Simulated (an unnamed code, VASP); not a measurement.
CdF2: VASP beside the unnamed code

```
Cd F
1.0
     0.00000    2.59703    2.54561
     2.59703    0.00000    2.54561
     2.59703    2.59703    0.00000
Cd F
1 2
Direct
  0.00000 0.00000 0.00000
  0.25000 0.25000 0.25000
  0.75000 0.75000 0.75000
```

Alike in both runs: task single point; functional PBEsol; k mesh 8 × 8 × 8; occupations gaussian, width 0.05 eV; no spin polarisation.

|  | VASP | unnamed code |
| --- | --- | --- |
| version | VASP 6.6.1 | unnamed code |
| potentials or method | VASP PAW PBE potentials, release 64 (Cd, F) | scalar-relativistic, plane waves, PAW |
| plane-wave cutoff (eV) | 520 | 520 |
| valence electrons in the cell | 26 | 34 |

VASP gave:

| Item | Value |
| --- | --- |
| gap on the k mesh at the Fermi level (eV) | 3.34 |
| least direct gap on the mesh (eV) | 3.62 |
| pressure (GPa) | 20.5 |
| traceless stress, the component that is largest in VASP (GPa) | 1.56 |

Task: Estimate the unnamed code's values.

Result: gap on the k mesh at the Fermi level (eV): 3.38; least direct gap on the mesh (eV): 3.66; pressure (GPa): 18.8; traceless stress, the component that is largest in VASP (GPa): 1.60.

VASP's potentials were made for PBE, not for PBEsol. VASP's potentials hold 26 valence electrons a cell and the unnamed code's 34, so a difference there can come from the potentials and not from the codes.

Cost of the runs:

|  | VASP | unnamed code |
| --- | --- | --- |
| wall time | not given | 3.8 s |
| run on | 1 core | 1 thread |
| processor | Intel Xeon Platinum 8259CL (Skylake/Cascade Lake) | Arm Neoverse V1 |
| launch command | `mpirun -np 1 vasp_std > vasp.out` | `dft run input.yaml --threads 1 --pin off --max-ram 2048MiB --backend cpu --events-out ev --progress --plain --runs-dir out` |

Each time is that of a single run on a host shared with other jobs, which can slow it. A time includes anything else that the run computed. The unnamed code was a development build. These times show the scale of the cost.
